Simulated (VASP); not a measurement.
Write the native input for VASP 6.6.1 that does the following.

```
Task                   : single point
Functional             : LDA
Potentials or basis    : VASP PAW LDA potentials, release 64 (Ta_pv, Te, Zr_sv)
Cutoff                 : 500 eV
k mesh                 : 6 × 6 × 2
Occupations            : gaussian, width 0.05 eV
Spin                   : collinear spin, zero start
Starting moments       : [0.0, 0.0, 0.0, 0.0, 0.0, 0.0] μB
Hubbard terms          : Ta d U = 1.0 eV
Dipole correction      : no
Further INCAR settings : ALGO = Normal; EDIFF = 1e-06; NBANDS = 36
```

The structure of ZrTaTe4 lies in POSCAR:

```
ZrTaTe4
1.0
    3.8325258200      0.0000000000      0.0000000000
   -1.9162629100      3.3190647200      0.0000000000
    0.0000000000      0.0000000000     14.5082059000
Ta Te Zr
1 4 1
Direct
    0.0000000000      0.0000000000      0.0000000000
    0.3333333333      0.6666666667      0.8780300000
    0.3333333333      0.6666666667      0.3713200000
    0.6666666667      0.3333333333      0.6286800000
    0.6666666667      0.3333333333      0.1219700000
    0.0000000000      0.0000000000      0.5000000000
```

These files were run (other wordings do the same):

INCAR

```
PREC = Accurate ; ENCUT = 500
EDIFF = 1E-6 ; ISMEAR = 0
SIGMA = 0.05 ; LREAL = False
LASPH = True ; NELM = 200
ALGO = Normal ; ISIF = 2
LWAVE = False ; LCHARG = True
ISPIN = 2 ; MAGMOM = 0 0 0 0 0 0
LORBIT = 11 ; LMAXMIX = 4
LDAU = True ; LDAUTYPE = 2
LDAUL = 2 -1 -1 ; LDAUU = 1 0 0
LDAUJ = 0 0 0 ; LDAUPRINT = 1
LELF = True ; LVHAR = True
NBANDS = 36 ; GGA_COMPAT = False
```

KPOINTS

```
regular mesh
0
Gamma
  6 6 2
```

Potentials or basis: VASP PAW LDA potentials, release 64 (Ta_pv, Te, Zr_sv).

Command:

```console
$ cat potpaw_LDA.64/Ta_pv/POTCAR potpaw_LDA.64/Te/POTCAR potpaw_LDA.64/Zr_sv/POTCAR > POTCAR
$ mpirun -np 1 vasp_std > vasp.out
```

It gave:

```
Pressure                                              : -4.2 GPa
Largest force                                         : 0.402 eV/Å
Net moment                                            : 0.00 μB per cell
Valence electrons inside the program's atomic spheres : Ta 8.65; Te 3.42, 3.45 (each value once); Zr 9.72
```

Caveat: the cell stands under tension; no moment was typed at the start, so none could form; the U is typed as a test and isn't derived for this compound.

Wall time 3.3 min on 1 thread of Oxide Virtual Turin-like Processor, on a shared host, peak memory 0.3 GiB.
